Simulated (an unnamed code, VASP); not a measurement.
# One calculation of Si2C, two programs

```
C Si
1.0
     3.21080    0.00000    0.00000
    -1.60540    2.78063    0.00000
     0.00000    0.00000    8.84475
C Si
2 4
Direct
  0.00000 0.00000 0.90763
  0.00000 0.00000 0.09237
  0.66667 0.33333 0.57102
  0.33333 0.66667 0.16469
  0.66667 0.33333 0.83531
  0.33333 0.66667 0.42898
```

Alike in both runs: task single point; functional PBEsol; k mesh 6 × 6 × 2; occupations fermi-dirac, width 0.02 eV; collinear spin.

```csv
,VASP,unnamed code
version,VASP 6.6.1,unnamed code
potentials or method,"VASP PAW PBE potentials, release 64 (C, Si)",plane waves
plane-wave cutoff (eV),600,420
valence electrons in the cell,24,24
```

The unnamed code gave:

```
gap on the k mesh at the Fermi level (eV) : none
pressure (GPa)                            : -1.2
rms of the force components (eV/Å)        : 0.229
```

**Question.** Estimate VASP's values.

**Answer.** gap on the k mesh at the Fermi level (eV): none; pressure (GPa): -1.0; rms of the force components (eV/Å): 0.230.

VASP's potentials were made for PBE, not for PBEsol. A gap of «none» marks a metal or a gap that the smearing closes. The unnamed code's warnings: moment headroom below auto, seeded moment not kept.

The k mesh is coarse, so the values compare programs but aren't converged.

Run times:

|  | VASP | unnamed code |
| --- | --- | --- |
| wall time | not given | 1.6 s |
| run on | 1 core | 4 threads |
| processor | Intel Xeon (Emerald Rapids) | Arm Neoverse V1 |
| launch command | `mpirun -np 1 vasp_std > vasp.out` | `dft run input.yaml --threads 4 --pin off --max-ram 4608MiB --backend cpu --events-out ev --progress --plain --runs-dir out` |

Each time is that of a single run on a host shared with other jobs, which can slow it. A time includes anything else that the run computed. The unnamed code was a development build.
